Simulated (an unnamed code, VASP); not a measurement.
# Two plane-wave programs on SnSeS

File INCAR:

```
PREC = Accurate
ENCUT = 450
EDIFF = 1E-7
ISMEAR = 0
SIGMA = 0.05
LREAL = F
LASPH = T
NELM = 120
ALGO = Normal
ISIF = 2
LWAVE = F
LCHARG = F
LDIPOL = T
IDIPOL = 3
DIPOL = 0.5 0.5 0.501
GGA = PE
IVDW = 12
IBRION = 2
NSW = 60
EDIFFG = -0.04
GGA_COMPAT = F
NELMIN = 4
NELMDL = -8
```

KPOINTS

```
Automatic mesh
0
Gamma
  9 9 1
```

File POSCAR:

```
SnSeS
1.0
    3.7602027100      0.0000000000      0.0000000000
   -1.8801013600      3.2564310700      0.0000000000
    0.0000000000      0.0000000000     26.3992460649
Se Sn S
2 2 2
Direct
    0.0000000000      0.0000000000      0.3219788921
    0.0000000000      0.0000000000      0.5630473302
    0.3333333300      0.6666666600      0.3822304957
    0.3333333300      0.6666666600      0.6232989338
    0.6666666700      0.3333333400      0.4369526698
    0.6666666700      0.3333333400      0.6780211079
```

Input for the unnamed code:

```yaml
crystal:
  lattice:
    - [3.76020271, 0.0, 0.0]
    - [-1.88010136, 3.25643107, 0.0]
    - [0.0, 0.0, 26.3992460649]
  atoms:
    - { symbol: Se, position: [0.0, 0.0, 0.3219788921] }
    - { symbol: Sn, position: [0.33333333, 0.66666666, 0.3822304957] }
    - { symbol: S, position: [0.66666667, 0.33333334, 0.4369526698] }
    - { symbol: Se, position: [0.0, 0.0, 0.5630473302] }
    - { symbol: Sn, position: [0.33333333, 0.66666666, 0.6232989338] }
    - { symbol: S, position: [0.66666667, 0.33333334, 0.6780211079] }
basis:
  ecutwfc: 420
  fft_grid_basis: typed
kpoints:
  mp_grid: { grid: [9, 9, 1] }
hamiltonian:
  xc: pbe
  dispersion: d3bj
scf:
  occupations: { method: gaussian, width: 0.05 }
output:
  forces: true
  eigenvalues: true
efield:
  axis: 3
  dipole_correction: true
  ramp_width: 0.04
relax:
  adjacent_minimum: "off"
  f_tol: 0.04
  max_steps: 40
```

Alike in both runs: task relaxation of the atoms; functional PBE; dispersion D3(BJ); k mesh 9 × 9 × 1; occupations gaussian, width 0.05 eV; no spin polarisation.

```csv
,VASP,unnamed code
version,VASP 6.6.1,unnamed code
potentials or method,"VASP PAW PBE potentials, release 64 (Se, Sn_d, S)","scalar-relativistic, plane waves, PAW"
plane-wave cutoff (eV),450,420
valence electrons in the cell,52,72
```

```csv
,VASP,unnamed code,unnamed code less VASP
"gap on the k mesh at the Fermi level, each at its own relaxed structure (eV)",0.90,0.88,-0.018
```

VASP's potentials hold 52 valence electrons a cell and the unnamed code's 72, so a difference there can come from the potentials and not from the codes.

Time and hardware:

|  | unnamed code | VASP |
| --- | --- | --- |
| wall time | 273 s | not given |
| run on | 1 thread | 1 core |
| processor | Intel Xeon at 2.5 GHz (Skylake/Cascade Lake) | Intel Xeon 8259CL |
| launch command | `dft run input.yaml --threads 1 --pin off --max-ram 2211MiB --backend cpu --events-out ev --progress --plain --runs-dir out` | `mpirun -np 1 vasp_std > vasp.out` |

Each time is that of a single run on a shared host, so it is rough. The unnamed code's time covers its whole relaxation, of 6 steps. The unnamed code was a development build.
